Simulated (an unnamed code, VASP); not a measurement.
ZrO2 in VASP and in the unnamed code

INCAR

```
  PREC = Accurate
  ENCUT = 520
  EDIFF = 1E-8
  ISMEAR = -1
  SIGMA = 0.01
  LREAL = F
  LASPH = T
  NELM = 120
  ALGO = Normal
  ISIF = 2
  LWAVE = F
  LCHARG = F
  GGA = PS
  LEFG = T
  NBANDS = 33
  GGA_COMPAT = F
```

Contents of KPOINTS:

```
regular mesh
0
Gamma
  6 6 4
```

Contents of POSCAR:

```
ZrO2
1.0
    3.5601390000      0.0000000000      0.0000000000
    0.0000000000      3.5601390000      0.0000000000
    0.0000000000      0.0000000000      5.1770000000
Zr O
2 4
Direct
    0.0000000000      0.0000000000      0.0000000000
    0.5000000000      0.5000000000      0.5000000000
    0.0000000000      0.5000000000      0.2030000000
    0.0000000000      0.5000000000      0.7030000000
    0.5000000000      0.0000000000      0.2970000000
    0.5000000000      0.0000000000      0.7970000000
```

Input for the unnamed code:

```yaml
crystal:
  lattice:
    - [3.560139, 0.0, 0.0]
    - [0.0, 3.560139, 0.0]
    - [0.0, 0.0, 5.177]
  atoms:
    - { symbol: Zr, position: [0.0, 0.0, 0.0] }
    - { symbol: Zr, position: [0.5, 0.5, 0.5] }
    - { symbol: O, position: [0.0, 0.5, 0.203] }
    - { symbol: O, position: [0.0, 0.5, 0.703] }
    - { symbol: O, position: [0.5, 0.0, 0.297] }
    - { symbol: O, position: [0.5, 0.0, 0.797] }
kpoints:
  mp_grid: { grid: [6, 6, 4] }
scf:
  occupations: { method: fermi_dirac, width: 0.01 }
hamiltonian:
  xc: pbesol
  pseudopotentials: { kind: all_electron, datasets: crystal }
output:
  forces: true
  stress: true
  eigenvalues: true
  efg: { contact_densities: true }
```

Change from the starting cell: equal xx and yy strain of -1 %, crystal datasets.

Alike in both runs: task electric field gradients; functional PBEsol; k mesh 6 × 6 × 4; occupations fermi-dirac, width 0.01 eV; no spin polarisation.

|  | VASP | unnamed code |
| --- | --- | --- |
| version | VASP 6.6.1 | unnamed code |
| potentials or method | VASP PAW PBE potentials, release 64 (Zr_sv, O), cutoff 520 eV | all-electron PAW with datasets made for the crystal, scalar-relativistic |

The unnamed code gave:

```
gap on the k mesh at the Fermi level (eV)                     : 4.06
pressure (GPa)                                                : 3.2
traceless stress, the component that is largest in VASP (GPa) : -2.06
rms of the force components (eV/Å)                            : 0.003
size of Vzz on the site where it differs most (V/Å²)          : 9.5
```

Q: What did VASP give for the same quantities?

A: gap on the k mesh at the Fermi level (eV): 4.06; pressure (GPa): 3.7; traceless stress, the component that is largest in VASP (GPa): -2.17; rms of the force components (eV/Å): 0.017; size of Vzz on the site where it differs most (V/Å²): 10.4.

VASP's potentials were made for PBE, not for PBEsol. Atom by atom the forces differ by 0.014 eV/Å (rms over components). The unnamed code ran all-electron here, and VASP with PAW potentials.

How long it took:

- unnamed code: 5.2 s of wall time on 2 threads of an Intel Xeon 6975P-C (Granite Rapids), started by `dft run input.yaml --threads 2 --pin off --max-ram 8192MiB --backend cpu --events-out ev --progress --plain --runs-dir out`.

Each run was timed once on a host shared with other jobs, which can slow it. A time includes anything else that the run computed. The unnamed code was a development build. These times show the scale of the cost.
